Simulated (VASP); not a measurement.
# Ta3W2C3 (an interface model) in VASP: single point with PBE

Aim: the single point of Ta3W2C3 (an interface model) with PBE.

Everything below comes from runs of VASP 6.6.1. Logs are shortened: lines on timing, memory, paths and dates and some standing lists are left out, and cuts for length are marked.

### Step 1. The cell of the first run

The cell holds layers of an interface, 16 atoms: a = 3.165 Å, b = 3.165 Å, c = 30.333 Å, α = 90.00°, β = 90.00°, γ = 90.00°.

### Step 2. Single point, PBE

INCAR

```
ALGO = Normal ; DIPOL = 0.5 0.5 0.461
EDIFF = 1E-6 ; ENCUT = 520
GGA = PE ; GGA_COMPAT = F
IDIPOL = 3 ; ISIF = 2
ISMEAR = 1 ; LASPH = T
LCHARG = F ; LDIPOL = T
LREAL = F ; LWAVE = F
NBANDS = 87 ; NELM = 120
NELMDL = -8 ; PREC = Accurate
SIGMA = 0.1
```

KPOINTS

```
k-points
0
Gamma
  7 7 1
```

POSCAR

```
Ta3W2C3
1.0
    3.1646185120      0.0000000000      0.0000000000
    0.0000000000      3.1646185120      0.0000000000
    0.0000000000      0.0000000000     30.3332925543
Ta C W
6 6 4
Direct
    0.0000000000      0.0000000000      0.1978024637
    0.5000000000      0.5000000000      0.2713588166
    0.0000000000      0.0000000000      0.3413348005
    0.5000000000      0.5000000000      0.4152394513
    0.0000000000      0.0000000000      0.4906831332
    0.5000000000      0.5000000000      0.5624759343
    0.5000000000      0.5000000000      0.1978024637
    0.0000000000      0.0000000000      0.2663531542
    0.5000000000      0.5000000000      0.3435560596
    0.0000000000      0.0000000000      0.4158747170
    0.5000000000      0.5000000000      0.4893437723
    0.0000000000      0.0000000000      0.5616350079
    0.0000000000      0.0000000000      0.6302583551
    0.5000000000      0.5000000000      0.6791677637
    1.0000000000      0.0000000000      0.7350394118
    0.5000000000      0.5000000000      0.7805630627
```

Potentials or basis: VASP PAW PBE potentials, release 64 (Ta_pv, C, W_sv).

On the command line:

```sh
cat potpaw_PBE.64/Ta_pv/POTCAR potpaw_PBE.64/C/POTCAR potpaw_PBE.64/W_sv/POTCAR > POTCAR
mpirun -np 1 vasp_std > vasp.out
```

OUTCAR:

```text
EDIFF = 1E-6
   ENCUT = 520
   GGA = PE
   ISIF = 2
   ISMEAR = 1
   LASPH = T
   LREAL = F
   NELM = 120
   NELMDL = -8
   PREC = Accurate

 ion  position               nearest neighbor table
   1  0.000  0.000  0.198-   8 2.08   7 2.24   7 2.24   7 2.24   7 2.24   2 3.16   2 3.16   2 3.16
                             2 3.16
   2  0.500  0.500  0.271-   9 2.19   7 2.23   8 2.24   8 2.24   8 2.24   8 2.24   3 3.08   3 3.08
                             3 3.08   3 3.08   1 3.16   1 3.16   1 3.16   1 3.16
   3  0.000  0.000  0.341-   9 2.24   9 2.24   9 2.24   9 2.24  10 2.26   8 2.27   2 3.08   2 3.08
                             2 3.08   2 3.08   4 3.17   4 3.17   4 3.17   4 3.17
   4  0.500  0.500  0.415-   9 2.17  10 2.24  10 2.24  10 2.24  10 2.24  11 2.25   3 3.17   3 3.17
                             3 3.17   3 3.17   5 3.20   5 3.20   5 3.20   5 3.20
   5  0.000  0.000  0.491-  12 2.15  11 2.24  11 2.24  11 2.24  11 2.24  10 2.27   6 3.12   6 3.12
                             6 3.12   6 3.12   4 3.20   4 3.20   4 3.20   4 3.20
   6  0.500  0.500  0.562-  11 2.22  12 2.24  12 2.24  12 2.24  12 2.24  13 3.04  13 3.04  13 3.04
                            13 3.04   5 3.12   5 3.12   5 3.12   5 3.12  14 3.54
   7  0.500  0.500  0.198-   2 2.23   1 2.24   1 2.24   1 2.24   1 2.24
   8  0.000  0.000  0.266-   1 2.08   2 2.24   2 2.24   2 2.24   2 2.24   3 2.27
   9  0.500  0.500  0.344-   4 2.17   2 2.19   3 2.24   3 2.24   3 2.24   3 2.24
  10  0.000  0.000  0.416-   4 2.24   4 2.24   4 2.24   4 2.24   3 2.26   5 2.27
  11  0.500  0.500  0.489-   6 2.22   5 2.24   5 2.24   5 2.24   5 2.24   4 2.25
  12  0.000  0.000  0.562-  13 2.08   5 2.15   6 2.24   6 2.24   6 2.24   6 2.24
  13  0.000  0.000  0.630-  12 2.08  14 2.68  14 2.68  14 2.68  14 2.68   6 3.04   6 3.04   6 3.04
                             6 3.04  15 3.18
  14  0.500  0.500  0.679-  13 2.68  13 2.68  13 2.68  13 2.68  15 2.81  15 2.81  15 2.81  15 2.81
                            16 3.08   6 3.54
  15  0.000  0.000  0.735-  16 2.63  16 2.63  16 2.63  16 2.63  14 2.81  14 2.81  14 2.81  14 2.81
                            13 3.18
  16  0.500  0.500  0.781-  15 2.63  15 2.63  15 2.63  15 2.63  14 3.08

  LATTYP: Found a simple tetragonal cell.
 ALAT       =     3.1646185120
 C/A-ratio  =     9.5851340183

  Lattice vectors:

 A1 = (   3.1646185120,   0.0000000000,   0.0000000000)
 A2 = (   0.0000000000,   3.1646185120,   0.0000000000)
 A3 = (   0.0000000000,   0.0000000000,  30.3332925543)

Analysis of symmetry for initial positions (statically):
=====================================================================
 Subroutine PRICEL returns:
 Original cell was already a primitive cell.

 Routine SETGRP: Setting up the symmetry group for a
 simple tetragonal supercell.

 Subroutine GETGRP returns: Found  8 space group operations
 (whereof  8 operations were pure point group operations)
 out of a pool of 16 trial point group operations.

The static configuration has the point symmetry C_4v.

Analysis of symmetry for dynamics (positions and initial velocities):
=====================================================================
 Subroutine PRICEL returns:
 Original cell was already a primitive cell.

 Routine SETGRP: Setting up the symmetry group for a
 simple tetragonal supercell.

 Subroutine GETGRP returns: Found  8 space group operations
 (whereof  8 operations were pure point group operations)
 out of a pool of 16 trial point group operations.

The dynamic configuration has the point symmetry C_4v.

 Subroutine INISYM returns: Found  8 space group operations
 (whereof  8 operations are pure point group operations),
 and found     1 'primitive' translations

----------------------------------------------------------------------------------------

                                     Primitive cell

  volume of cell :     303.7822

  direct lattice vectors                    reciprocal lattice vectors
     3.164618512  0.000000000  0.000000000     0.315993854  0.000000000  0.000000000
     0.000000000  3.164618512  0.000000000     0.000000000  0.315993854  0.000000000
     0.000000000  0.000000000 30.333292554     0.000000000  0.000000000  0.032967077

  length of vectors
     3.164618512  3.164618512 30.333292554     0.315993854  0.315993854  0.032967077

  position of ions in fractional coordinates (direct lattice)
     0.000000000  0.000000000  0.197802464
     0.500000000  0.500000000  0.271358817
     0.000000000  0.000000000  0.341334801
     0.500000000  0.500000000  0.415239451
     0.000000000  0.000000000  0.490683133
[... 49 lines left out ...]
  Shift w.r.t. Gamma in fractional coordinates (k-lattice)
     0.000000000  0.000000000  0.000000000

 Subroutine IBZKPT returns following result:
 ===========================================

 Found     10 irreducible k-points:

 Following reciprocal coordinates:
            Coordinates               Weight
  0.000000  0.000000  0.000000      1.000000
  0.142857  0.000000  0.000000      4.000000
  0.285714  0.000000  0.000000      4.000000
  0.428571  0.000000  0.000000      4.000000
  0.142857  0.142857  0.000000      4.000000
  0.285714  0.142857  0.000000      8.000000
  0.428571  0.142857  0.000000      8.000000
  0.285714  0.285714  0.000000      4.000000
  0.428571  0.285714  0.000000      8.000000
  0.428571  0.428571  0.000000      4.000000
   k-points           NKPTS =     10   k-points in BZ     NKDIM =     10   number of bands    NBANDS=     87
   number of dos      NEDOS =    301   number of ions     NIONS =     16
   total plane-waves  NPLWV = 138240
   dimension x,y,z NGX =    24 NGY =   24 NGZ =  240
   dimension x,y,z NGXF=    48 NGYF=   48 NGZF=  480
   ions per type =               6   6   4
   NGX,Y,Z   is equivalent  to a cutoff of  12.61, 12.61, 13.15 a.u.
   NGXF,Y,Z  is equivalent  to a cutoff of  25.22, 25.22, 26.31 a.u.
 SYSTEM =  unknown system
   PREC   = accura    normal or accurate (medium, high low for compatibility)
   ISTART =      0    job   : 0-new  1-cont  2-samecut
   ICHARG =      2    charge: 1-file 2-atom 10-const
   ISPIN  =      1    spin polarized calculation?
   LNONCOLLINEAR =      F non collinear calculations
   LSORBIT =      F    spin-orbit coupling
   LASPH  =      T    aspherical Exc in radial PAW
   ENCUT  =  520.0 eV  38.22 Ry    6.18 a.u.   5.88  5.88 56.40*2*pi/ulx,y,z
   NELM   =    120;   NELMIN=  2; NELMDL= -8     # of ELM steps
   EDIFF  = 0.1E-05   stopping-criterion for ELM
   LREAL  =      F    real-space projection
   EDIFFG = 0.1E-04   stopping-criterion for IOM
   NSW    =      0    number of steps for IOM
   IBRION =     -1    ionic relax: 0-MD 1-quasi-New 2-CG
   NFREE  =      0    steps in history (QN), initial steepest desc. (CG)
   ISIF   =      2    stress and relaxation
   ISYM   =      2    0-nonsym 1-usesym 2-fastsym
   POTIM  = 0.5000    time-step for ionic-motion
   TEBEG  =    0.0;   TEEND  =   0.0 temperature during run
   PSTRESS=    0.0 pullay stress
   NELECT =     146.0000    total number of electrons
   NUPDOWN=      -1.0000    fix difference up-down
   EMIN   =  10.00;   EMAX   =-10.00  energy-range for DOS
   EFERMI =   0.00;   METHOD = LEGACY
   ISMEAR =     1;   SIGMA  =   0.10  broadening in eV -4-tet -1-fermi 0-gaus
   EFERMI_NEDOS =   21; number of points for ismear=-14 and -15
   IALGO  =     38    algorithm
   IMIX   =      4    mixing-type and parameters
     AMIX     =   0.40;   BMIX     =  1.00
     AMIX_MAG =   1.60;   BMIX_MAG =  1.00
  volume/ion in A,a.u.               =      18.99       128.13
  Fermi-wavevector in a.u.,A,eV,Ry     =   1.282345  2.423281 22.373553  1.644410
  Thomas-Fermi vector in A             =   2.414662
   LORBIT       =      0    0 simple, 1 ext, 2 COOP (PROOUT), +10 PAW based schemes
   GGA     = PE    functional components
   LHFCALC =     F    Hartree Fock is set to
   AEXX    =    0.0000 exact exchange contribution
   IVDW    =     0    specifies the selected vdW correction
   LEPSILON=     F    determine dielectric tensor
   LRPA    =     F    only Hartree local field effects (RPA)
 non-spin polarized calculation
 Methfessel and Paxton  Order N= 1 SIGMA  =   0.10
  energy-cutoff  :      520.00
  volume of cell :      303.78
 maximum number of plane-waves:      8254
 NGX is ok and might be reduce to    24
   NGX = 11   NGY = 11   NGZ =113

 dipolmoment           0.000000      0.000000     -0.011077 electrons x Angstroem

 number of electron     145.9999981 magnetization

 dipolmoment           0.000000      0.000000      0.046519 electrons x Angstroem

 Free energy of the ion-electron system (eV)
  ---------------------------------------------------
  ext. energy  EPLUGINS =         0.00000000
  ---------------------------------------------------
  free energy    TOTEN  =      -181.33381622 eV

  energy without entropy =     -181.33681603  energy(sigma->0) =     -181.33481616

 E-fermi :   4.7494     XC(G=0):  -9.3271

 val. band max:        4.7318999879   @ k =   0.2857   0.0000   0.0000
 cond. band min:       4.8108983121   @ k =   0.1429   0.0000   0.0000
 fundamental gap:      0.0789983242
 Fermi energy:         4.7494021801

 k-point     1 :       0.0000    0.0000    0.0000
  band No.  band energies     occupation
      1     -69.0852      2.00000
      2     -68.9797      2.00000
      3     -68.8554      2.00000
      4     -68.7923      2.00000
      5     -33.5699      2.00000
      6     -33.4900      2.00000
[... 869 lines left out ...]
     84       7.6960      0.00000
     85       7.8155      0.00000
 [bands above 85 left out]

------------------------ aborting loop because EDIFF is reached ----------------------------------------

 vacuum level on the upper side and lower side of the slab       (xc-potential included)        -0.037        -0.420

  FORCE on cell =-STRESS in cart. coord.  units (eV):
  Direction    XX          YY          ZZ          XY          YZ          ZX
  --------------------------------------------------------------------------------------
  -------------------------------------------------------------------------------------
  Total        0.6637061      0.6637061      0.6287487      0.0000000      0.0000000      0.0000000
  in kB        3.5004518      3.5004518      3.3160829      0.0000000      0.0000000      0.0000000
  external PRESSURE =       3.4389955 kB  Pullay stress =       0.0000000 kB

 VOLUME and BASIS-vectors are now :
 -----------------------------------------------------------------------------
  energy-cutoff  :      520.00
  volume of cell :      303.78
      direct lattice vectors                 reciprocal lattice vectors
     3.164618512  0.000000000  0.000000000     0.315993854  0.000000000  0.000000000
     0.000000000  3.164618512  0.000000000     0.000000000  0.315993854  0.000000000
     0.000000000  0.000000000 30.333292554     0.000000000  0.000000000  0.032967077

 POSITION                                       TOTAL-FORCE (eV/Angst)
 -----------------------------------------------------------------------------------
      0.00000      0.00000      6.00000        -0.000000     -0.000000      1.718843
      1.58231      1.58231      8.23121        -0.000000     -0.000000      0.002901
      0.00000      0.00000     10.35381         0.000000     -0.000000      0.017682
      1.58231      1.58231     12.59558         0.000000     -0.000000     -0.013314
      0.00000      0.00000     14.88404         0.000000     -0.000000      0.002963
      1.58231      1.58231     17.06175         0.000000     -0.000000     -0.023072
[... 8 lines left out ...]
      0.00000      0.00000     22.29617         0.000000     -0.000000     -0.023551
      1.58231      1.58231     23.67705         0.000000      0.000000      0.056317
 -----------------------------------------------------------------------------------
    total drift:                                0.000000     -0.000000     -0.004292

  FREE ENERGIE OF THE ION-ELECTRON SYSTEM (eV)
  ---------------------------------------------------
  free  energy   TOTEN  =      -181.3338162179 eV

  energy  without entropy=     -181.3368160301  energy(sigma->0) =     -181.33481616

 vacuum level on the upper side and lower side of the slab         8.424         7.779
```

It took 40 min on 1 thread of Oxide Virtual Turin-like, shared host; peak memory 0.47 GiB.

Results:

| Property | Result |
| --- | --- |
| Free energy | -181.3338 eV |
| Largest force | 1.778 eV/Å |
| Band gap on the k mesh | zero (bands 73 and 74 overlap by 1.34 eV) |

Forces in eV/Å, atoms in the order of the input:
```
Ta   0.000  0.000  1.719
Ta   0.000  0.000  0.003
Ta   0.000  0.000  0.018
Ta   0.000  0.000 -0.013
Ta   0.000  0.000  0.003
Ta   0.000  0.000 -0.023
C    0.000  0.000 -1.778
C    0.000  0.000  0.010
C    0.000  0.000 -0.010
C    0.000  0.000  0.018
C    0.000  0.000  0.003
C    0.000  0.000  0.013
W    0.000  0.000 -0.007
W    0.000  0.000  0.013
W    0.000  0.000 -0.024
W    0.000  0.000  0.056
```

Levels at points of the mesh, in eV from the Fermi level:
| k point | band 69 | band 70 | band 71 | band 72 | band 73 | band 74 | band 75 | band 76 |
| --- | --- | --- | --- | --- | --- | --- | --- | --- |
| (0.00, 0.00, 0.00) | -1.34 | -1.34 | -0.68 | -0.68 | -0.64 | -0.36 | -0.36 | -0.31 |

Caveat: spin-orbit coupling is left out, which moves the levels of the heavy elements.

The gap in the log of VASP goes by the Fermi energy; the results here count the filled bands.